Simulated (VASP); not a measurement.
# Si3Ge (P-4m2) in VASP: a series of runs

Aim: see how the results for Si3Ge move with the level of theory and the settings. Levels: PBE, r2SCAN. Tasks: single point.

All numbers are computed with VASP 6.6.1; they aren't measurements. Logs are shortened: lines on timing, memory, paths and dates and some standing lists are left out, and cuts for length are marked.

## (1) The cell of the first run

The structure is tetragonal, space group P-4m2 (No. 115). The conventional cell has a = 3.888 Å, b = 3.888 Å, c = 5.484 Å, α = 90.00°, β = 90.00°, γ = 90.00°. Si (site symmetry 2mm) has 2 Si at 2.36 Å and 2 Ge at 2.39 Å within 3.1 Å. Within 3.1 Å of Si (site symmetry -4m2) lie 4 Si at 2.36 Å. Within 3.2 Å of Ge (site symmetry -4m2) lie 4 Si at 2.39 Å.

## (2) Single point, PBE

Input file INCAR:

```
PREC = Accurate
ENCUT = 520
EDIFF = 1E-6
ISMEAR = -1
SIGMA = 0.02
LREAL = False
LASPH = True
NELM = 100
ALGO = Normal
ISIF = 2
LWAVE = False
LCHARG = False
GGA = PE
NBANDS = 21
```

Input file KPOINTS:

```
regular mesh
0
Gamma
  6 6 6
```

Input file POSCAR:

```
Si3Ge
1.0
    3.8880966146      0.0000000000      0.0000000000
    0.0000000000      3.8880966146      0.0000000000
    0.0000000000      0.0000000000      5.4836776114
Si Ge
3 1
Direct
    0.5000000000      0.0000000000      0.7548774919
    0.5000000000      0.5000000000      0.0000000000
    0.0000000000      0.5000000000      0.2451225081
    0.0000000000      0.0000000000      0.5000000000
```

Potentials or basis: VASP PAW PBE potentials, release 64 (Si, Ge_d).

On the command line:

```sh
> cat potpaw_PBE.64/Si/POTCAR potpaw_PBE.64/Ge_d/POTCAR > POTCAR
> mpirun -np 1 vasp_std > vasp.out
```

OUTCAR:

```text
PREC = Accurate
   ENCUT = 520
   EDIFF = 1E-6
   ISMEAR = -1
   LREAL = False
   LASPH = True
   NELM = 100
   ISIF = 2
   GGA = PE

 ion  position               nearest neighbor table
   1  0.500  0.000  0.755-   2 2.36   2 2.36   4 2.39   4 2.39
   2  0.500  0.500  0.000-   1 2.36   3 2.36   1 2.36   3 2.36
   3  0.000  0.500  0.245-   2 2.36   2 2.36   4 2.39   4 2.39
   4  0.000  0.000  0.500-   1 2.39   3 2.39   3 2.39   1 2.39

  LATTYP: Found a simple tetragonal cell.
 ALAT       =     3.8880966146
 C/A-ratio  =     1.4103758612

  Lattice vectors:

 A1 = (   3.8880966146,   0.0000000000,   0.0000000000)
 A2 = (   0.0000000000,   3.8880966146,   0.0000000000)
 A3 = (   0.0000000000,   0.0000000000,   5.4836776114)

Analysis of symmetry for initial positions (statically):
=====================================================================
 Subroutine PRICEL returns:
 Original cell was already a primitive cell.

 Routine SETGRP: Setting up the symmetry group for a
 simple tetragonal supercell.

 Subroutine GETGRP returns: Found  8 space group operations
 (whereof  8 operations were pure point group operations)
 out of a pool of 16 trial point group operations.

The static configuration has the point symmetry D_2d.

Analysis of symmetry for dynamics (positions and initial velocities):
=====================================================================
 Subroutine PRICEL returns:
 Original cell was already a primitive cell.

 Routine SETGRP: Setting up the symmetry group for a
 simple tetragonal supercell.

 Subroutine GETGRP returns: Found  8 space group operations
 (whereof  8 operations were pure point group operations)
 out of a pool of 16 trial point group operations.

The dynamic configuration has the point symmetry D_2d.

 Subroutine INISYM returns: Found  8 space group operations
 (whereof  8 operations are pure point group operations),
 and found     1 'primitive' translations

----------------------------------------------------------------------------------------

                                     Primitive cell

  volume of cell :      82.8984

  direct lattice vectors                    reciprocal lattice vectors
     3.888096615  0.000000000  0.000000000     0.257195255  0.000000000  0.000000000
     0.000000000  3.888096615  0.000000000     0.000000000  0.257195255  0.000000000
     0.000000000  0.000000000  5.483677611     0.000000000  0.000000000  0.182359371

  length of vectors
     3.888096615  3.888096615  5.483677611     0.257195255  0.257195255  0.182359371

  position of ions in fractional coordinates (direct lattice)
     0.500000000  0.000000000  0.754877492
     0.500000000  0.500000000  0.000000000
     0.000000000  0.500000000  0.245122508
     0.000000000  0.000000000  0.500000000

  ion indices of the primitive-cell ions
   primitive index   ion index
                 1           1
                 2           2
                 3           3
                 4           4

----------------------------------------------------------------------------------------

 KPOINTS: regular mesh

Automatic generation of k-mesh.
 Grid dimensions read from file:
 generate k-points for:    6    6    6

 Generating k-lattice:

  Cartesian coordinates                     Fractional coordinates (reciprocal lattice)
     0.042865876  0.000000000  0.000000000     0.166666667  0.000000000  0.000000000
     0.000000000  0.042865876  0.000000000     0.000000000  0.166666667  0.000000000
     0.000000000  0.000000000  0.030393229     0.000000000  0.000000000  0.166666667

  Length of vectors
     0.042865876  0.042865876  0.030393229

  Shift w.r.t. Gamma in fractional coordinates (k-lattice)
     0.000000000  0.000000000  0.000000000

 Subroutine IBZKPT returns following result:
 ===========================================

 Found     40 irreducible k-points:

 Following reciprocal coordinates:
            Coordinates               Weight
  0.000000  0.000000  0.000000      1.000000
  0.166667  0.000000  0.000000      4.000000
  0.333333  0.000000  0.000000      4.000000
  0.500000  0.000000  0.000000      2.000000
  0.166667  0.166667  0.000000      4.000000
  0.333333  0.166667  0.000000      8.000000
[... 16 lines left out ...]
  0.333333  0.000000  0.333333      8.000000
  0.500000  0.000000  0.333333      4.000000
 [... further k-points ...]
   k-points           NKPTS =     40   k-points in BZ     NKDIM =     40   number of bands    NBANDS=     21
   number of dos      NEDOS =    301   number of ions     NIONS =      4
   total plane-waves  NPLWV =  37800
   dimension x,y,z NGX =    30 NGY =   30 NGZ =   42
   dimension x,y,z NGXF=    60 NGYF=   60 NGZF=   84
   ions per type =               3   1
   NGX,Y,Z   is equivalent  to a cutoff of  12.83, 12.83, 12.73 a.u.
   NGXF,Y,Z  is equivalent  to a cutoff of  25.65, 25.65, 25.47 a.u.
 SYSTEM =  unknown system
   PREC   = accura    normal or accurate (medium, high low for compatibility)
   ISTART =      0    job   : 0-new  1-cont  2-samecut
   ICHARG =      2    charge: 1-file 2-atom 10-const
   ISPIN  =      1    spin polarized calculation?
   LNONCOLLINEAR =      F non collinear calculations
   LSORBIT =      F    spin-orbit coupling
   LASPH  =      T    aspherical Exc in radial PAW
   ENCUT  =  520.0 eV  38.22 Ry    6.18 a.u.   7.23  7.23 10.20*2*pi/ulx,y,z
   NELM   =    100;   NELMIN=  2; NELMDL= -5     # of ELM steps
   EDIFF  = 0.1E-05   stopping-criterion for ELM
   LREAL  =      F    real-space projection
   EDIFFG = 0.1E-04   stopping-criterion for IOM
   NSW    =      0    number of steps for IOM
   IBRION =     -1    ionic relax: 0-MD 1-quasi-New 2-CG
   NFREE  =      0    steps in history (QN), initial steepest desc. (CG)
   ISIF   =      2    stress and relaxation
   ISYM   =      2    0-nonsym 1-usesym 2-fastsym
   POTIM  = 0.5000    time-step for ionic-motion
   TEBEG  =    0.0;   TEEND  =   0.0 temperature during run
   PSTRESS=    0.0 pullay stress
   NELECT =      26.0000    total number of electrons
   NUPDOWN=      -1.0000    fix difference up-down
   EMIN   =  10.00;   EMAX   =-10.00  energy-range for DOS
   EFERMI =   0.00;   METHOD = LEGACY
   ISMEAR =    -1;   SIGMA  =   0.02  broadening in eV -4-tet -1-fermi 0-gaus
   EFERMI_NEDOS =   21; number of points for ismear=-14 and -15
   IALGO  =     38    algorithm
   IMIX   =      4    mixing-type and parameters
     AMIX     =   0.40;   BMIX     =  1.00
     AMIX_MAG =   1.60;   BMIX_MAG =  1.00
  volume/ion in A,a.u.               =      20.72       139.86
  Fermi-wavevector in a.u.,A,eV,Ry     =   1.112288  2.101920 16.832920  1.237185
  Thomas-Fermi vector in A             =   2.248861
   LORBIT       =      0    0 simple, 1 ext, 2 COOP (PROOUT), +10 PAW based schemes
   GGA     = PE    functional components
   LHFCALC =     F    Hartree Fock is set to
   AEXX    =    0.0000 exact exchange contribution
   IVDW    =     0    specifies the selected vdW correction
   LEPSILON=     F    determine dielectric tensor
   LRPA    =     F    only Hartree local field effects (RPA)
 non-spin polarized calculation
  energy-cutoff  :      520.00
  volume of cell :       82.90
 maximum number of plane-waves:      2252
 NGX is ok and might be reduce to    30
   NGX = 15   NGY = 15   NGZ = 21

 number of electron      26.0000021 magnetization

 Free energy of the ion-electron system (eV)
  ---------------------------------------------------
  ext. energy  EPLUGINS =         0.00000000
  ---------------------------------------------------
  free energy    TOTEN  =       -20.70854863 eV

  energy without entropy =      -20.70854823  energy(sigma->0) =      -20.70854843

 E-fermi :   5.7747     XC(G=0):  -9.5431

 val. band max:        5.5749980101   @ k =   0.0000   0.0000   0.0000
 cond. band min:       5.9583104371   @ k =   0.5000   0.5000   0.0000
 fundamental gap:      0.3833124269
 Fermi energy:         5.7746934818

 k-point     1 :       0.0000    0.0000    0.0000
  band No.  band energies     occupation
      1     -18.6459      2.00000
      2     -18.6369      2.00000
      3     -18.6369      2.00000
      4     -18.6162      2.00000
      5     -18.6102      2.00000
      6      -6.5962      2.00000
[... 13 lines left out ...]
     20      13.1140      0.00000
     21      13.5264      0.00000

 k-point     2 :       0.1667    0.0000    0.0000
  band No.  band energies     occupation
      1     -18.6441      2.00000
      2     -18.6378      2.00000
      3     -18.6369      2.00000
      4     -18.6155      2.00000
      5     -18.6108      2.00000
      6      -6.3609      2.00000
[... 13 lines left out ...]
     20      12.5636      0.00000
     21      13.4294      0.00000

 k-point     3 :       0.3333    0.0000    0.0000
  band No.  band energies     occupation
      1     -18.6412      2.00000
      2     -18.6390      2.00000
      3     -18.6367      2.00000
      4     -18.6138      2.00000
      5     -18.6120      2.00000
      6      -5.6775      2.00000
[... 13 lines left out ...]
     20      11.6357      0.00000
     21      12.3595      0.00000

 k-point     4 :       0.5000    0.0000    0.0000
  band No.  band energies     occupation
      1     -18.6411      2.00000
      2     -18.6384      2.00000
      3     -18.6367      2.00000
      4     -18.6128      2.00000
      5     -18.6126      2.00000
      6      -4.8020      2.00000
[... 13 lines left out ...]
     20      11.3575      0.00000
     21      11.6139      0.00000

 k-point     5 :       0.1667    0.1667    0.0000
  band No.  band energies     occupation
      1     -18.6424      2.00000
      2     -18.6379      2.00000
      3     -18.6373      2.00000
      4     -18.6148      2.00000
      5     -18.6114      2.00000
      6      -6.1253      2.00000
[... 13 lines left out ...]
     20      12.0401      0.00000
     21      12.2212      0.00000
[... 382 lines left out ...]
     20      12.1252      0.00000
     21      12.8450      0.00000

 k-point    22 :       0.1667    0.0000    0.3333
  band No.  band energies     occupation
      1     -18.6441      2.00000
      2     -18.6378      2.00000
      3     -18.6369      2.00000
      4     -18.6153      2.00000
      5     -18.6108      2.00000
      6      -5.9080      2.00000
[... 13 lines left out ...]
     20      11.4295      0.00000
     21      11.7782      0.00000

 k-point    23 :       0.3333    0.0000    0.3333
  band No.  band energies     occupation
      1     -18.6412      2.00000
      2     -18.6390      2.00000
      3     -18.6367      2.00000
      4     -18.6137      2.00000
      5     -18.6120      2.00000
      6      -5.2790      2.00000
[... 13 lines left out ...]
     20      11.9054      0.00000
     21      13.2047      0.00000

 k-point    24 :       0.5000    0.0000    0.3333
  band No.  band energies     occupation
      1     -18.6412      2.00000
      2     -18.6384      2.00000
      3     -18.6367      2.00000
      4     -18.6127      2.00000
      5     -18.6126      2.00000
      6      -4.6263      2.00000
[... 13 lines left out ...]
     20      13.3120      0.00000
     21      13.5809      0.00000

 [... further k-points ...]
[... 5 lines left out ...]
  --------------------------------------------------------------------------------------
  -------------------------------------------------------------------------------------
  Total        0.8888209      0.8888209      0.8728754      0.0000000      0.0000000      0.0000000
  in kB       17.1782470     17.1782470     16.8700684      0.0000000      0.0000000      0.0000000
  external PRESSURE =      17.0755208 kB  Pullay stress =       0.0000000 kB

 VOLUME and BASIS-vectors are now :
 -----------------------------------------------------------------------------
  energy-cutoff  :      520.00
  volume of cell :       82.90
      direct lattice vectors                 reciprocal lattice vectors
     3.888096615  0.000000000  0.000000000     0.257195255  0.000000000  0.000000000
     0.000000000  3.888096615  0.000000000     0.000000000  0.257195255  0.000000000
     0.000000000  0.000000000  5.483677611     0.000000000  0.000000000  0.182359371

 POSITION                                       TOTAL-FORCE (eV/Angst)
 -----------------------------------------------------------------------------------
      1.94405      0.00000      4.13950         0.000000     -0.000000      0.087104
      1.94405      1.94405      0.00000        -0.000000      0.000000      0.000000
      0.00000      1.94405      1.34417         0.000000     -0.000000     -0.087104
      0.00000      0.00000      2.74184         0.000000     -0.000000      0.000000
 -----------------------------------------------------------------------------------
    total drift:                               -0.000000      0.000000      0.000000

  FREE ENERGIE OF THE ION-ELECTRON SYSTEM (eV)
  ---------------------------------------------------
  free  energy   TOTEN  =       -20.7085486348 eV

  energy  without entropy=      -20.7085482275  energy(sigma->0) =      -20.70854843
```

It took 31 s on 1 thread of AMD EPYC 9R45 (Zen 5), shared host; peak memory 0.19 GiB.

Results:

- Free energy: -20.7085 eV
- Pressure: 1.7 GPa
- Largest force: 0.087 eV/Å
- Band gap on the k mesh: 0.38 eV, indirect (least direct gap 0.64 eV)

Forces in eV/Å, atoms in the order of the input:
```
Si   0.000  0.000  0.087
Si   0.000  0.000  0.000
Si   0.000  0.000 -0.087
Ge   0.000  0.000  0.000
```

A k mesh can miss the band edges.

(Part 1 of 2 ends here.)
